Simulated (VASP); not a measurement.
# Se (P6_3/mmc) in VASP: single point with LDA

Aim: the single point of Se with LDA.

Program: VASP 6.6.1. These are calculated values, not measurements. Logs are shortened: lines on timing, memory, paths and dates and some standing lists are left out, and cuts for length are marked.

**1. The cell of the first run**

It takes space group P6_3/mmc (No. 194, hexagonal). Conventional cell: a = 3.532 Å, b = 3.532 Å, c = 3.814 Å, α = 90.00°, β = 90.00°, γ = 120.00°. Within 3.9 Å of Se (site symmetry -6m2) lie 14 Se at 2.79 to 3.81 Å.

This isn't the form of Se at room conditions, which is trigonal, of chains.

**2. Single point, LDA**

File INCAR:

```
SYSTEM = Se
ALGO     = Normal         ! electronic algorithm
EDIFF    = 1E-6           ! SCF threshold, eV
ENCUT    = 500            ! plane-wave cutoff, eV
GGA      = CA             ! functional
GGA_COMPAT= .FALSE.      
ISIF     = 2              ! what is computed and relaxed
ISMEAR   = -1             ! smearing method
LASPH    = .TRUE.         ! aspherical terms in the spheres
LCHARG   = .FALSE.        ! write CHGCAR
LREAL    = .FALSE.        ! projectors in reciprocal space
LWAVE    = .FALSE.        ! write WAVECAR
NBANDS   = 13             ! bands
NELM     = 120            ! most SCF steps
PREC     = Accurate       ! precision mode
SIGMA    = 0.1            ! smearing width, eV
```

File KPOINTS:

```
k-points
0
G
  17 17 14
  0 0 0
```

File POSCAR:

```
Se
1.0
    3.5316642293      0.0000000000      0.0000000000
   -1.7658321147      3.0585109402      0.0000000000
    0.0000000000      0.0000000000      3.8136564791
Se
2
Direct
    0.3333333333      0.6666666667      0.2500000000
    0.6666666667      0.3333333333      0.7500000000
```

Potentials or basis: VASP PAW LDA potentials, release 64 (Se).

On the command line:

```bash
cat potpaw_LDA.64/Se/POTCAR > POTCAR
mpirun -np 1 vasp_std > vasp.out
```

OUTCAR:

```text
SYSTEM = Se
   EDIFF = 1E-6
   ENCUT = 500
   GGA = CA
   ISIF = 2
   ISMEAR = -1
   LASPH = .TRUE.
   LREAL = .FALSE.
   NELM = 120
   PREC = Accurate

 ion  position               nearest neighbor table
   1  0.333  0.667  0.250-   2 2.79   2 2.79   2 2.79   2 2.79   2 2.79   2 2.79
   2  0.667  0.333  0.750-   1 2.79   1 2.79   1 2.79   1 2.79   1 2.79   1 2.79

  LATTYP: Found a hexagonal cell.
 ALAT       =     3.5316642293
 C/A-ratio  =     1.0798468460

  Lattice vectors:

 A1 = (   3.5316642293,   0.0000000000,   0.0000000000)
 A2 = (  -1.7658321147,   3.0585109402,   0.0000000000)
 A3 = (   0.0000000000,   0.0000000000,   3.8136564791)

Analysis of symmetry for initial positions (statically):
=====================================================================
 Subroutine PRICEL returns:
 Original cell was already a primitive cell.

 Routine SETGRP: Setting up the symmetry group for a
 hexagonal supercell.

 Subroutine GETGRP returns: Found 24 space group operations
 (whereof 12 operations were pure point group operations)
 out of a pool of 24 trial point group operations.

The static configuration has the point symmetry D_3d.
 The point group associated with its full space group is D_6h.

Analysis of symmetry for dynamics (positions and initial velocities):
=====================================================================
 Subroutine PRICEL returns:
 Original cell was already a primitive cell.

 Routine SETGRP: Setting up the symmetry group for a
 hexagonal supercell.

 Subroutine GETGRP returns: Found 24 space group operations
 (whereof 12 operations were pure point group operations)
 out of a pool of 24 trial point group operations.

The dynamic configuration has the point symmetry D_3d.
 The point group associated with its full space group is D_6h.

 Subroutine INISYM returns: Found 24 space group operations
 (whereof 12 operations are pure point group operations),
 and found     1 'primitive' translations

----------------------------------------------------------------------------------------

                                     Primitive cell

  volume of cell :      41.1937

  direct lattice vectors                    reciprocal lattice vectors
     3.531664229  0.000000000  0.000000000     0.283152626  0.163478245  0.000000000
    -1.765832115  3.058510940  0.000000000     0.000000000  0.326956489  0.000000000
     0.000000000  0.000000000  3.813656479     0.000000000  0.000000000  0.262215542

  length of vectors
     3.531664229  3.531664229  3.813656479     0.326956489  0.326956489  0.262215542

  position of ions in fractional coordinates (direct lattice)
     0.333333333  0.666666667  0.250000000
     0.666666667  0.333333333  0.750000000

  ion indices of the primitive-cell ions
   primitive index   ion index
                 1           1
                 2           2

----------------------------------------------------------------------------------------

 KPOINTS: k-points

Automatic generation of k-mesh.
 Grid dimensions read from file:
 generate k-points for:   17   17   14

 Generating k-lattice:

  Cartesian coordinates                     Fractional coordinates (reciprocal lattice)
     0.016656037  0.009616367  0.000000000     0.058823529  0.000000000  0.000000000
     0.000000000  0.019232735  0.000000000     0.000000000  0.058823529  0.000000000
     0.000000000  0.000000000  0.018729682     0.000000000  0.000000000  0.071428571

  Length of vectors
     0.019232735  0.019232735  0.018729682

  Shift w.r.t. Gamma in fractional coordinates (k-lattice)
     0.000000000  0.000000000  0.000000000

 Subroutine IBZKPT returns following result:
 ===========================================

 Found    264 irreducible k-points:

 Following reciprocal coordinates:
            Coordinates               Weight
  0.000000  0.000000  0.000000      1.000000
  0.058824  0.000000  0.000000      6.000000
  0.117647  0.000000  0.000000      6.000000
  0.176471  0.000000  0.000000      6.000000
  0.235294  0.000000  0.000000      6.000000
  0.294118  0.000000  0.000000      6.000000
[... 16 lines left out ...]
  0.411765  0.117647  0.000000     12.000000
  0.176471  0.176471  0.000000      6.000000
 [... further k-points ...]
   k-points           NKPTS =    264   k-points in BZ     NKDIM =    264   number of bands    NBANDS=     13
   number of dos      NEDOS =    301   number of ions     NIONS =      2
   total plane-waves  NPLWV =  21952
   dimension x,y,z NGX =    28 NGY =   28 NGZ =   28
   dimension x,y,z NGXF=    56 NGYF=   56 NGZF=   56
   ions per type =               2
   NGX,Y,Z   is equivalent  to a cutoff of  13.18, 13.18, 12.21 a.u.
   NGXF,Y,Z  is equivalent  to a cutoff of  26.36, 26.36, 24.41 a.u.
 SYSTEM =  Se
   PREC   = accura    normal or accurate (medium, high low for compatibility)
   ISTART =      0    job   : 0-new  1-cont  2-samecut
   ICHARG =      2    charge: 1-file 2-atom 10-const
   ISPIN  =      1    spin polarized calculation?
   LNONCOLLINEAR =      F non collinear calculations
   LSORBIT =      F    spin-orbit coupling
   LASPH  =      T    aspherical Exc in radial PAW
   ENCUT  =  500.0 eV  36.75 Ry    6.06 a.u.   6.44  6.44  6.95*2*pi/ulx,y,z
   NELM   =    120;   NELMIN=  2; NELMDL= -5     # of ELM steps
   EDIFF  = 0.1E-05   stopping-criterion for ELM
   LREAL  =      F    real-space projection
[... 7 lines left out ...]
   TEBEG  =    0.0;   TEEND  =   0.0 temperature during run
   PSTRESS=    0.0 pullay stress
   NELECT =      12.0000    total number of electrons
   NUPDOWN=      -1.0000    fix difference up-down
   EMIN   =  10.00;   EMAX   =-10.00  energy-range for DOS
   EFERMI =   0.00;   METHOD = LEGACY
   ISMEAR =    -1;   SIGMA  =   0.10  broadening in eV -4-tet -1-fermi 0-gaus
   EFERMI_NEDOS =   21; number of points for ismear=-14 and -15
   IALGO  =     38    algorithm
   IMIX   =      4    mixing-type and parameters
     AMIX     =   0.40;   BMIX     =  1.00
     AMIX_MAG =   1.60;   BMIX_MAG =  1.00
  volume/ion in A,a.u.               =      20.60       138.99
  Fermi-wavevector in a.u.,A,eV,Ry     =   1.085238  2.050802 16.024140  1.177741
  Thomas-Fermi vector in A             =   2.221347
   LORBIT       =      0    0 simple, 1 ext, 2 COOP (PROOUT), +10 PAW based schemes
   GGA     = CA    functional components
   LHFCALC =     F    Hartree Fock is set to
   AEXX    =    0.0000 exact exchange contribution
   IVDW    =     0    specifies the selected vdW correction
   LEPSILON=     F    determine dielectric tensor
   LRPA    =     F    only Hartree local field effects (RPA)
 non-spin polarized calculation
  energy-cutoff  :      500.00
  volume of cell :       41.19
 maximum number of plane-waves:      1070
 NGX is ok and might be reduce to    28

 number of electron      12.0000000 magnetization

 Free energy of the ion-electron system (eV)
  ---------------------------------------------------
  ext. energy  EPLUGINS =         0.00000000
  ---------------------------------------------------
  free energy    TOTEN  =        -7.81286092 eV

  energy without entropy =       -7.77602171  energy(sigma->0) =       -7.79444132

 E-fermi :   5.6684     XC(G=0): -10.6120

 val. band max:        5.6663956817   @ k =   0.1765   0.1765   0.0000
 cond. band min:       5.6719469362   @ k =   0.4118   0.1765   0.0714
 fundamental gap:      0.0055512545
 Fermi energy:         5.6683517988

 k-point     1 :       0.0000    0.0000    0.0000
  band No.  band energies     occupation
      1     -10.9178      2.00000
      2      -4.4818      2.00000
      3       0.2579      2.00000
      4       3.4770      2.00000
      5       3.4770      2.00000
      6       6.6746      0.00009
      7       6.6746      0.00009
      8       9.4562      0.00000
      9       9.6640      0.00000
     10      13.0798      0.00000
     11      15.8028      0.00000
     12      15.8028      0.00000
     13      17.6163      0.00000

 k-point     2 :       0.0588    0.0000    0.0000
  band No.  band energies     occupation
      1     -10.8751      2.00000
      2      -4.5199      2.00000
      3       0.3033      2.00000
      4       3.3068      2.00000
      5       3.3768      2.00000
      6       6.5642      0.00026
      7       6.7797      0.00003
      8       9.3041      0.00000
      9       9.8624      0.00000
     10      13.2723      0.00000
     11      15.5775      0.00000
     12      15.8102      0.00000
     13      17.4730      0.00000

 k-point     3 :       0.1176    0.0000    0.0000
  band No.  band energies     occupation
      1     -10.7479      2.00000
      2      -4.6392      2.00000
      3       0.4385      2.00000
      4       2.8866      2.00000
      5       3.1228      2.00000
      6       6.2685      0.00494
      7       7.0415      0.00000
      8       8.8824      0.00000
      9      10.3895      0.00000
     10      13.5047      0.00000
     11      15.4514      0.00000
     12      15.8731      0.00000
     13      17.1205      0.00000
[... 305 lines left out ...]
 k-point    23 :       0.4118    0.1176    0.0000
  band No.  band energies     occupation
      1      -8.6729      2.00000
      2      -6.9493      2.00000
      3       0.3303      2.00000
      4       2.4639      2.00000
      5       2.6637      2.00000
      6       4.6549      1.99992
      7       4.8095      1.99963
      8       7.7223      0.00000
      9      10.2069      0.00000
     10      13.6013      0.00000
     11      16.5447      0.00000
     12      17.4719      0.00000
     13      17.7278      0.00000

 k-point    24 :       0.1765    0.1765    0.0000
  band No.  band energies     occupation
      1      -9.8193      2.00000
      2      -5.6375      2.00000
      3       1.1192      2.00000
      4       1.4304      2.00000
      5       2.2882      2.00000
      6       5.6664      1.00978
      7       6.6631      0.00010
      8       7.3409      0.00000
      9      12.2052      0.00000
     10      12.2994      0.00000
     11      14.3467      0.00000
     12      17.8630      0.00000
     13      18.3658      0.00000

 [... further k-points ...]
[... 5 lines left out ...]
  --------------------------------------------------------------------------------------
  -------------------------------------------------------------------------------------
  Total        0.0777097      0.0777097     -0.1304652     -0.0000000      0.0000000      0.0000000
  in kB        3.0224208      3.0224208     -5.0742794     -0.0000000      0.0000000      0.0000000
  external PRESSURE =       0.3235207 kB  Pullay stress =       0.0000000 kB

 VOLUME and BASIS-vectors are now :
 -----------------------------------------------------------------------------
  energy-cutoff  :      500.00
  volume of cell :       41.19
      direct lattice vectors                 reciprocal lattice vectors
     3.531664229  0.000000000  0.000000000     0.283152626  0.163478245  0.000000000
    -1.765832115  3.058510940  0.000000000     0.000000000  0.326956489  0.000000000
     0.000000000  0.000000000  3.813656479     0.000000000  0.000000000  0.262215542

 POSITION                                       TOTAL-FORCE (eV/Angst)
 -----------------------------------------------------------------------------------
     -0.00000      2.03901      0.95341        -0.000000     -0.000000      0.000000
      1.76583      1.01950      2.86024         0.000000      0.000000      0.000000
 -----------------------------------------------------------------------------------
    total drift:                                0.000000     -0.000000      0.000000

  FREE ENERGIE OF THE ION-ELECTRON SYSTEM (eV)
  ---------------------------------------------------
  free  energy   TOTEN  =        -7.8128609195 eV

  energy  without entropy=       -7.7760217141  energy(sigma->0) =       -7.79444132
```

It took 64 s on 1 thread of Intel Xeon 8481C, shared host; peak memory 0.22 GiB.

What came out:

- Free energy: -7.8129 eV
- Pressure: 0.0 GPa
- Band gap on the k mesh: zero (bands 6 and 7 overlap by 2.50 eV)

Levels at points of the mesh, in eV from the Fermi level:
```
           k point  band 2  band 3  band 4  band 5  band 6  band 7  band 8  band 9  band 10  band 11
(0.00, 0.00, 0.00)  -10.15   -5.41   -2.19   -2.19    1.01    1.01    3.79    4.00     7.41    10.13
(0.00, 0.00, 0.50)  -14.39   -0.84   -0.84   -0.50   -0.50   -0.50   -0.50    8.25     8.25     8.25
```
